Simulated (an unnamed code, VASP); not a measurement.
# Si3TeW in VASP and in the unnamed code

The input INCAR:

```
ALGO = Normal
EDIFF = 1E-6
EDIFFG = -0.04
ENCUT = 600
GGA = PE
IBRION = 2
ISIF = 3
ISMEAR = 0
LASPH = True
LCHARG = False
LREAL = False
LWAVE = False
NELM = 100
NSW = 90
PREC = Accurate
SIGMA = 0.1
```

KPOINTS

```
k-points
0
Gamma
  4 4 4
```

Contents of POSCAR:

```
Si3TeW
1.0
    4.6246206900      0.0000000000      0.0000000000
    0.0000000000      4.6246206900      0.0000000000
    0.0000000000      0.0000000000      4.6246206900
Si Te W
3 1 1
Direct
    0.0000000000      0.5000000000      0.5000000000
    0.5000000000      0.0000000000      0.5000000000
    0.5000000000      0.5000000000      0.0000000000
    0.5000000000      0.5000000000      0.5000000000
    0.0000000000      0.0000000000      0.0000000000
```

Input for the unnamed code:

```yaml
crystal:
  lattice:
    - [4.62462069, 0.0, 0.0]
    - [0.0, 4.62462069, 0.0]
    - [0.0, 0.0, 4.62462069]
  atoms:
    - { symbol: Si, position: [0.0, 0.5, 0.5] }
    - { symbol: Si, position: [0.5, 0.0, 0.5] }
    - { symbol: Si, position: [0.5, 0.5, 0.0] }
    - { symbol: Te, position: [0.5, 0.5, 0.5] }
    - { symbol: W, position: [0.0, 0.0, 0.0] }
basis:
  ecutwfc: 420
kpoints:
  mp_grid: { grid: [4, 4, 4] }
hamiltonian:
  xc: pbe
scf:
  occupations: { method: gaussian, width: 0.1 }
  lower_state_search: "off"
output:
  forces: true
  stress: true
  eigenvalues: true
relax:
  adjacent_minimum: "off"
  f_tol: 0.04
  max_steps: 70
  cell: { stress_tol: 0.4 }
```

Alike in both runs: task relaxation of cell and atoms; functional PBE; k mesh 4 × 4 × 4; occupations gaussian, width 0.1 eV; no spin polarisation.

```csv
,VASP,unnamed code
version,VASP 6.6.1,unnamed code
potentials or method,"VASP PAW PBE potentials, release 64 (Si, Te, W_sv), cutoff 600 eV","scalar-relativistic, plane waves, PAW"
valence electrons in the cell,32,42
```

|  | VASP | unnamed code | unnamed code less VASP |
| --- | --- | --- | --- |
| gap on the k mesh at the Fermi level, each at its own relaxed structure (eV) | none | none | - |
| relaxed volume (Å³/atom) | 23.33 | 23.12 | -0.215 |
| relaxed cell length with the largest relative difference (Å) | 4.886 | 4.871 | -0.0150 |

A gap of «none» marks a metal or a gap that the smearing closes. VASP's potentials hold 32 valence electrons a cell and the unnamed code's 42, so a difference there can come from the potentials and not from the codes.

Neither program's run includes spin-orbit coupling. Noted on VASP's run: the volume moved by over 15 %.

Time and hardware:

|  | VASP | unnamed code |
| --- | --- | --- |
| wall time | not given | 8.8 s |
| run on | 1 core | 1 thread |
| processor | Intel Xeon 6975P-C | Arm Neoverse V1 |
| launch command | `mpirun -np 1 vasp_std > vasp.out` | `dft run input.yaml --threads 1 --pin off --max-ram 2048MiB --backend cpu --events-out ev --progress --plain --runs-dir out` |

Each run was timed once on a shared host, so it is rough. The unnamed code's time covers its whole relaxation, of 4 steps. The unnamed code was a development build.
